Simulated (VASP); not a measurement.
# K16H (a cell with a defect) in VASP: single point with PBEsol

Aim: the single point of K16H (a cell with a defect) with PBEsol.

Program: VASP 6.6.1. These are calculated values, not measurements. Logs are shortened: lines on timing, memory, paths and dates and some standing lists are left out, and cuts for length are marked.

## 1. The cell of the first run

The cell holds a defect, 17 atoms: a = 10.460 Å, b = 10.460 Å, c = 10.460 Å, α = 90.00°, β = 90.00°, γ = 90.00°.

## 2. Single point, PBEsol

Contents of INCAR:

```
PREC = Accurate
ENCUT = 520
EDIFF = 1E-7
ISMEAR = 0
SIGMA = 0.15
LREAL = Auto
LASPH = True
NELM = 80
ALGO = Normal
ISIF = 2
LWAVE = False
LCHARG = False
GGA = PS
NBANDS = 86
```

Contents of KPOINTS:

```
regular mesh
0
Gamma
  2 2 2
```

Contents of POSCAR:

```
K16H
1.0
   10.4600000000      0.0000000000      0.0000000000
    0.0000000000     10.4600000000      0.0000000000
    0.0000000000      0.0000000000     10.4600000000
K H
16 1
Direct
   -0.0000349246     -0.0028232331     -0.0354107941
    0.4997545588      0.0118275821     -0.0169079535
   -0.0000610964      0.5207532571      0.0136492905
   -0.0000369488     -0.0028169434      0.5354337256
    0.2329755242      0.2384371902      0.2500159301
    0.4998431078      0.4814670101      0.0097518357
    0.4997541184      0.0118260322      0.5169660752
    0.7667608958      0.2383494505      0.2500157121
   -0.0000622031      0.5207462009      0.4864280251
    0.2586823327      0.7694406337      0.2500250825
    0.2143935041      0.2534585974      0.7500095953
    0.4998427569      0.4814684643      0.4903040240
    0.7410539675      0.7695090825      0.2500246684
    0.7854639842      0.2536435373      0.7500090828
    0.2632694430      0.7293688951      0.7500375466
    0.7366453976      0.7295523177      0.7500372515
   -0.0009867180      0.1246288855      0.7500034522
```

Potentials or basis: VASP PAW PBE potentials, release 64 (K_sv, H).

Run with:

```sh
$ cat potpaw_PBE.64/K_sv/POTCAR potpaw_PBE.64/H/POTCAR > POTCAR
$ mpirun -np 1 vasp_std > vasp.out
```

OUTCAR:

```text
PREC = Accurate
   ENCUT = 520
   EDIFF = 1E-7
   ISMEAR = 0
   LREAL = Auto
   LASPH = True
   NELM = 80
   ISIF = 2
   GGA = PS

 ion  position               nearest neighbor table
   1  1.000  0.997  0.965-
   2  0.500  0.012  0.983-
   3  1.000  0.521  0.014-
   4  1.000  0.997  0.535-
   5  0.233  0.238  0.250-
   6  0.500  0.481  0.010-
[... 9 lines left out ...]
  16  0.737  0.730  0.750-
  17  0.999  0.125  0.750-

  LATTYP: Found a simple cubic cell.
 ALAT       =    10.4600000000

  Lattice vectors:

 A1 = (  10.4600000000,   0.0000000000,   0.0000000000)
 A2 = (   0.0000000000,  10.4600000000,   0.0000000000)
 A3 = (   0.0000000000,   0.0000000000,  10.4600000000)

Analysis of symmetry for initial positions (statically):
=====================================================================
 Subroutine PRICEL returns:
 Original cell was already a primitive cell.

 Routine SETGRP: Setting up the symmetry group for a
 simple cubic supercell.

 Subroutine GETGRP returns: Found  1 space group operations
 (whereof  1 operations were pure point group operations)
 out of a pool of 48 trial point group operations.

The static configuration has the point symmetry C_1 .

Analysis of symmetry for dynamics (positions and initial velocities):
=====================================================================
 Subroutine PRICEL returns:
 Original cell was already a primitive cell.

 Routine SETGRP: Setting up the symmetry group for a
 simple cubic supercell.

 Subroutine GETGRP returns: Found  1 space group operations
 (whereof  1 operations were pure point group operations)
 out of a pool of 48 trial point group operations.

The dynamic configuration has the point symmetry C_1 .

 Subroutine INISYM returns: Found  1 space group operations
 (whereof  1 operations are pure point group operations),
 and found     1 'primitive' translations

----------------------------------------------------------------------------------------

                                     Primitive cell

  volume of cell :    1144.4453

  direct lattice vectors                    reciprocal lattice vectors
    10.460000000  0.000000000  0.000000000     0.095602294  0.000000000  0.000000000
     0.000000000 10.460000000  0.000000000     0.000000000  0.095602294  0.000000000
     0.000000000  0.000000000 10.460000000     0.000000000  0.000000000  0.095602294

  length of vectors
    10.460000000 10.460000000 10.460000000     0.095602294  0.095602294  0.095602294

  position of ions in fractional coordinates (direct lattice)
     0.999965075  0.997176767  0.964589206
     0.499754559  0.011827582  0.983092046
     0.999938904  0.520753257  0.013649290
     0.999963051  0.997183057  0.535433726
     0.232975524  0.238437190  0.250015930
     0.499843108  0.481467010  0.009751836
[... 9 lines left out ...]
     0.736645398  0.729552318  0.750037251
     0.999013282  0.124628886  0.750003452

  ion indices of the primitive-cell ions
   primitive index   ion index
                 1           1
                 2           2
                 3           3
                 4           4
                 5           5
                 6           6
[... 9 lines left out ...]
                16          16
                17          17

----------------------------------------------------------------------------------------

 KPOINTS: regular mesh

Automatic generation of k-mesh.
 Grid dimensions read from file:
 generate k-points for:    2    2    2

 Generating k-lattice:

  Cartesian coordinates                     Fractional coordinates (reciprocal lattice)
     0.047801147  0.000000000  0.000000000     0.500000000  0.000000000  0.000000000
     0.000000000  0.047801147  0.000000000     0.000000000  0.500000000  0.000000000
     0.000000000  0.000000000  0.047801147     0.000000000  0.000000000  0.500000000

  Length of vectors
     0.047801147  0.047801147  0.047801147

  Shift w.r.t. Gamma in fractional coordinates (k-lattice)
     0.000000000  0.000000000  0.000000000

 Subroutine IBZKPT returns following result:
 ===========================================

 Found      8 irreducible k-points:

 Following reciprocal coordinates:
            Coordinates               Weight
  0.000000  0.000000  0.000000      1.000000
  0.500000  0.000000  0.000000      1.000000
  0.000000  0.500000  0.000000      1.000000
  0.000000  0.000000  0.500000      1.000000
  0.500000  0.500000  0.000000      1.000000
  0.000000  0.500000  0.500000      1.000000
  0.500000  0.000000  0.500000      1.000000
  0.500000  0.500000  0.500000      1.000000
   k-points           NKPTS =      8   k-points in BZ     NKDIM =      8   number of bands    NBANDS=     86
   number of dos      NEDOS =    301   number of ions     NIONS =     17
   total plane-waves  NPLWV = 512000
   dimension x,y,z NGX =    80 NGY =   80 NGZ =   80
   dimension x,y,z NGXF=   160 NGYF=  160 NGZF=  160
   ions per type =              16   1
   NGX,Y,Z   is equivalent  to a cutoff of  12.71, 12.71, 12.71 a.u.
   NGXF,Y,Z  is equivalent  to a cutoff of  25.43, 25.43, 25.43 a.u.
 SYSTEM =  unknown system
   PREC   = accura    normal or accurate (medium, high low for compatibility)
   ISTART =      0    job   : 0-new  1-cont  2-samecut
   ICHARG =      2    charge: 1-file 2-atom 10-const
   ISPIN  =      1    spin polarized calculation?
   LNONCOLLINEAR =      F non collinear calculations
   LSORBIT =      F    spin-orbit coupling
   LASPH  =      T    aspherical Exc in radial PAW
   ENCUT  =  520.0 eV  38.22 Ry    6.18 a.u.  19.45 19.45 19.45*2*pi/ulx,y,z
   NELM   =     80;   NELMIN=  2; NELMDL= -5     # of ELM steps
   EDIFF  = 0.1E-06   stopping-criterion for ELM
   LREAL  =      T    real-space projection
   EDIFFG = 0.1E-05   stopping-criterion for IOM
   NSW    =      0    number of steps for IOM
   IBRION =     -1    ionic relax: 0-MD 1-quasi-New 2-CG
   NFREE  =      0    steps in history (QN), initial steepest desc. (CG)
   ISIF   =      2    stress and relaxation
   ISYM   =      2    0-nonsym 1-usesym 2-fastsym
   POTIM  = 0.5000    time-step for ionic-motion
   TEBEG  =    0.0;   TEEND  =   0.0 temperature during run
   PSTRESS=    0.0 pullay stress
   NELECT =     145.0000    total number of electrons
   NUPDOWN=      -1.0000    fix difference up-down
   EMIN   =  10.00;   EMAX   =-10.00  energy-range for DOS
   EFERMI =   0.00;   METHOD = LEGACY
   ISMEAR =     0;   SIGMA  =   0.15  broadening in eV -4-tet -1-fermi 0-gaus
   EFERMI_NEDOS =   21; number of points for ismear=-14 and -15
   IALGO  =     38    algorithm
   IMIX   =      4    mixing-type and parameters
     AMIX     =   0.40;   BMIX     =  1.00
     AMIX_MAG =   1.60;   BMIX_MAG =  1.00
  volume/ion in A,a.u.               =      67.32       454.30
  Fermi-wavevector in a.u.,A,eV,Ry     =   0.822241  1.553810  9.198631  0.676080
  Thomas-Fermi vector in A             =   1.933541
   LORBIT       =      0    0 simple, 1 ext, 2 COOP (PROOUT), +10 PAW based schemes
   GGA     = PS    functional components
   LHFCALC =     F    Hartree Fock is set to
   AEXX    =    0.0000 exact exchange contribution
   IVDW    =     0    specifies the selected vdW correction
   LEPSILON=     F    determine dielectric tensor
   LRPA    =     F    only Hartree local field effects (RPA)
 non-spin polarized calculation
 Gauss-broadening in eV      SIGMA  =   0.15
  energy-cutoff  :      520.00
  volume of cell :     1144.45
 maximum number of plane-waves:     31031
 NGX is ok and might be reduce to    80
   NGX = 39   NGY = 39   NGZ = 39

 number of electron     144.9999995 magnetization

 Free energy of the ion-electron system (eV)
  ---------------------------------------------------
  ext. energy  EPLUGINS =         0.00000000
  ---------------------------------------------------
  free energy    TOTEN  =       -21.30990219 eV

  energy without entropy =      -21.10333430  energy(sigma->0) =      -21.20661825

 E-fermi :  -0.1865     XC(G=0):  -5.7685

 val. band max:       -0.3733841580   @ k =   0.5000   0.5000   0.5000
 cond. band min:      -0.1538983308   @ k =   0.5000   0.5000   0.0000
 fundamental gap:      0.2194858272
 Fermi energy:        -0.1865405384

 k-point     1 :       0.0000    0.0000    0.0000
  band No.  band energies     occupation
      1     -32.1047      2.00000
      2     -32.1032      2.00000
      3     -32.1017      2.00000
      4     -32.1015      2.00000
      5     -32.0958      2.00000
      6     -32.0951      2.00000
[... 76 lines left out ...]
     83       0.6098      0.00000
     84       1.0220      0.00000

 k-point     2 :       0.5000    0.0000    0.0000
  band No.  band energies     occupation
      1     -32.1043      2.00000
      2     -32.1037      2.00000
      3     -32.1017      2.00000
      4     -32.1014      2.00000
      5     -32.0958      2.00000
      6     -32.0951      2.00000
[... 511 lines left out ...]
     83       1.0789      0.00000
     84       1.0992      0.00000

 k-point     8 :       0.5000    0.5000    0.5000
  band No.  band energies     occupation
      1     -32.1042      2.00000
      2     -32.1036      2.00000
      3     -32.1022      2.00000
      4     -32.1010      2.00000
      5     -32.0958      2.00000
      6     -32.0950      2.00000
[... 76 lines left out ...]
     83       1.1872      0.00000
     84       1.1899      0.00000
 [bands above 84 left out]

------------------------ aborting loop because EDIFF is reached ----------------------------------------

  FORCE on cell =-STRESS in cart. coord.  units (eV):
  Direction    XX          YY          ZZ          XY          YZ          ZX
  --------------------------------------------------------------------------------------
  -------------------------------------------------------------------------------------
  Total       -0.3950662     -0.0559713     -0.3631466     -0.0136549     -0.0011809     -0.0013694
  in kB       -0.5530767     -0.0783576     -0.5083906     -0.0191163     -0.0016532     -0.0019171
  external PRESSURE =      -0.3799416 kB  Pullay stress =       0.0000000 kB

 VOLUME and BASIS-vectors are now :
 -----------------------------------------------------------------------------
  energy-cutoff  :      520.00
  volume of cell :     1144.45
      direct lattice vectors                 reciprocal lattice vectors
    10.460000000  0.000000000  0.000000000     0.095602294  0.000000000  0.000000000
     0.000000000 10.460000000  0.000000000     0.000000000  0.095602294  0.000000000
     0.000000000  0.000000000 10.460000000     0.000000000  0.000000000  0.095602294

 POSITION                                       TOTAL-FORCE (eV/Angst)
 -----------------------------------------------------------------------------------
     10.45963     10.43047     10.08960        -0.000979     -0.003255      0.019386
      5.22743      0.12372     10.28314        -0.001274      0.004109      0.007655
     10.45936      5.44708      0.14277         0.000384      0.001390      0.001426
     10.45961     10.43053      5.60064        -0.000644     -0.003728     -0.019898
      2.43692      2.49405      2.61517         0.006065     -0.001314      0.000224
      5.22836      5.03614      0.10200         0.000436      0.002766      0.005907
[... 9 lines left out ...]
      7.70531      7.63112      7.84539        -0.003015     -0.001783      0.000045
     10.44968      1.30362      7.84504         0.011653      0.006226      0.000005
 -----------------------------------------------------------------------------------
    total drift:                               -0.007222     -0.000768      0.001966

  FREE ENERGIE OF THE ION-ELECTRON SYSTEM (eV)
  ---------------------------------------------------
  free  energy   TOTEN  =       -21.3099021944 eV

  energy  without entropy=      -21.1033342957  energy(sigma->0) =      -21.20661825
```

Wall time 28 min (1 thread of Intel Xeon 8481C, shared host); peak memory 1.2 GiB.

Results:

| Quantity | Value |
| --- | --- |
| Free energy | -21.3099 eV |
| Pressure | 0.0 GPa |
| Largest force | 0.025 eV/Å |
| Band gap on the k mesh | zero (an odd number of electrons rules out a gap without spin polarisation) |

Forces on the atoms (eV/Å):
```
K   -0.001 -0.003  0.019
K   -0.001  0.004  0.008
K    0.000  0.001  0.001
K   -0.001 -0.004 -0.020
K    0.006 -0.001  0.000
K    0.000  0.003  0.006
K   -0.001  0.004 -0.007
K   -0.008 -0.002  0.000
K    0.001  0.002 -0.002
K    0.004 -0.004  0.000
K    0.017 -0.002  0.000
K    0.000  0.003 -0.006
K   -0.004 -0.005  0.000
K   -0.025  0.003  0.000
K    0.002 -0.003  0.001
K   -0.003 -0.002  0.000
H    0.012  0.006  0.000
```

Levels at points of the mesh, in eV from the Fermi level:
| k point | band 68 | band 69 | band 70 | band 71 | band 72 | band 73 | band 74 | band 75 | band 76 | band 77 |
| --- | --- | --- | --- | --- | --- | --- | --- | --- | --- | --- |
| (0.00, 0.00, 0.00) | -0.64 | -0.61 | -0.61 | -0.58 | -0.20 | 0.52 | 0.52 | 0.54 | 0.56 | 0.56 |
| (0.50, 0.00, 0.00) | -0.30 | -0.30 | -0.28 | -0.28 | -0.27 | -0.26 | -0.24 | 0.17 | 0.89 | 0.90 |
| (0.00, 0.50, 0.00) | -0.30 | -0.28 | -0.28 | -0.28 | -0.27 | -0.27 | -0.25 | 0.26 | 0.91 | 0.92 |
| (0.00, 0.00, 0.50) | -0.30 | -0.30 | -0.28 | -0.28 | -0.27 | -0.25 | -0.24 | 0.17 | 0.89 | 0.90 |
| (0.50, 0.50, 0.00) | -1.32 | -0.91 | 0.03 | 0.04 | 0.04 | 0.05 | 0.07 | 0.08 | 0.09 | 0.52 |
| (0.00, 0.50, 0.50) | -1.32 | -0.90 | 0.03 | 0.04 | 0.04 | 0.05 | 0.07 | 0.08 | 0.09 | 0.52 |
| (0.50, 0.00, 0.50) | -1.33 | -0.95 | 0.05 | 0.05 | 0.06 | 0.06 | 0.07 | 0.07 | 0.07 | 0.52 |
| (0.50, 0.50, 0.50) | -0.99 | -0.97 | -0.94 | -0.94 | -0.93 | -0.19 | 1.26 | 1.29 | 1.33 | 1.33 |

Caveat: the PAW data sets were made with another functional, which shifts forces and pressure a little.

The gap in the log of VASP goes by the Fermi energy; the results here count the filled bands.